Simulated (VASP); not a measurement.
**Cu5AgOs2: single point with PBE**

The system is Cu5AgOs2.

```
Cu Ag Os
1.0
    -3.76924    3.76671   -3.77919
     3.77174    3.75479    3.76478
     3.79063   -3.75229   -3.78617
Cu Ag Os
10 2 4
Direct
  0.25228 0.00191 0.74613
  0.99947 0.25210 0.74326
  0.76051 0.49748 0.74201
  0.25185 0.25489 0.51353
  0.47482 0.73694 0.74016
  0.00021 0.50166 0.49945
  0.76107 0.00464 0.26255
  0.76129 0.75363 0.49527
  0.00201 0.75816 0.26168
  0.50154 0.50517 0.98934
  0.97519 0.98133 0.98191
  0.74934 0.26125 0.00590
  0.49177 0.99224 0.48196
  0.48757 0.25308 0.26080
  0.28020 0.51160 0.25604
  0.26367 0.75416 0.01404
```

```
Program             : VASP 6.6.1
Task                : single point
Functional          : PBE
Potentials or basis : VASP PAW PBE potentials, release 64 (Cu, Ag, Os)
Cutoff              : 520 eV
k mesh              : 6 × 6 × 6
Occupations         : gaussian, width 0.1 eV
Spin                : no spin polarisation
```

```
Pressure               : 0.2 GPa
Largest force          : 0.103 eV/Å
Band gap on the k mesh : zero (bands 82 and 83 overlap by 0.64 eV)
```

Forces in eV/Å, atoms in the order of the input:
```
Cu  -0.012  0.014  0.033
Cu  -0.028 -0.020  0.008
Cu   0.051  0.000 -0.008
Cu   0.006 -0.005  0.017
Cu   0.002  0.002 -0.061
Cu  -0.015  0.013 -0.013
Cu  -0.007  0.017  0.014
Cu   0.014  0.013 -0.007
Cu  -0.017 -0.030  0.005
Cu  -0.007  0.012 -0.012
Ag  -0.002 -0.007  0.014
Ag   0.011  0.012 -0.013
Os  -0.013  0.015 -0.006
Os  -0.055 -0.085 -0.018
Os   0.077  0.033  0.038
Os  -0.005  0.016  0.007
```

Stress tensor (GPa, compression positive):
```
 0.30 -0.13 -0.02
-0.13  0.15 -0.08
-0.02 -0.08  0.11
```

Levels at points of the mesh, in eV from the Fermi level:
```csv
k point,band 80,band 81,band 82,band 83,band 84,band 85
"(0.00, 0.00, 0.00)",-0.25,-0.05,0.37,0.44,0.55,0.82
"(0.50, 0.00, 0.00)",-0.40,-0.32,-0.17,0.22,0.23,0.45
"(0.00, 0.50, 0.00)",-0.34,-0.26,-0.01,0.10,0.78,0.91
"(0.50, 0.50, 0.00)",-0.67,-0.53,0.02,0.15,0.31,0.79
"(0.00, 0.00, 0.50)",-0.39,-0.12,-0.03,0.03,0.16,0.51
"(0.50, 0.00, 0.50)",-0.42,-0.31,-0.19,0.17,0.30,0.39
"(0.00, 0.50, 0.50)",-0.26,-0.23,-0.05,0.07,0.80,0.88
"(0.50, 0.50, 0.50)",-0.54,-0.47,-0.36,-0.15,-0.04,0.25
```

Run time: 39 min on 1 × NVIDIA H100 80GB with 1 thread of AMD EPYC 7R13 Processor (Zen 3), on a shared host, peak memory 2.4 GiB.

Caveat: spin-orbit coupling is left out, which moves the levels of the heavy elements.
